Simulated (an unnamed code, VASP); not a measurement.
## TaH3Br2: VASP beside the unnamed code

```xyz
6
Lattice="2.3534 1.3587 3.7342 -2.3534 1.3587 3.7342 0.0000 -2.7174 3.7342" Properties=species:S:1:pos:R:3 pbc="T T T"
Ta    0.0000    0.0000    0.0000
H    -1.1767    0.6794    1.8671
H     1.1767    0.6794    1.8671
H     0.0000   -1.3587    1.8671
Br    0.0000    0.0000    7.0242
Br    0.0000    0.0000    4.1783
```

Change from the starting cell: species swapped into the Y2Al3Fe type (R-3m, No. 166).

Alike in both runs: functional PBE; k mesh 12 × 12 × 12; occupations gaussian, width 0.1 eV; no spin polarisation.

The unnamed code relaxed the structure, and its values are those at the end. VASP's run is a single point on that final structure, the one shown.

|  | VASP | unnamed code |
| --- | --- | --- |
| version | VASP 6.6.1 | unnamed code |
| potentials or method | VASP PAW PBE potentials, release 64 (Ta_pv, H, Br) | scalar-relativistic, plane waves, PAW |
| plane-wave cutoff (eV) | 520 | 420 |
| valence electrons in the cell | 28 | 30 |

```tsv
	VASP	unnamed code	unnamed code less VASP
gap on the k mesh at the Fermi level (eV)	none	none	-
pressure (GPa)	0.0	0.0	-0.01
```

A gap of «none» marks a metal or a gap that the smearing closes. VASP's potentials hold 28 valence electrons a cell and the unnamed code's 30, so a difference there can come from the potentials and not from the codes.

Neither program's run includes spin-orbit coupling.

Time and hardware:

|  | VASP | unnamed code |
| --- | --- | --- |
| wall time | not given | 145 s |
| run on | 1 core | 1 thread |
| processor | Intel Xeon 6975P-C (Granite Rapids) | Intel Xeon at 2.5 GHz (Skylake/Cascade Lake) |
| launch command | `mpirun -np 1 vasp_std > vasp.out` | `dft run input.yaml --threads 1 --pin off --max-ram 2560MiB --backend cpu --events-out ev --progress --plain --runs-dir out` |

Each run was timed once on a shared host, so it is rough. The unnamed code's time covers its whole relaxation, of 4 steps. The unnamed code was a development build.
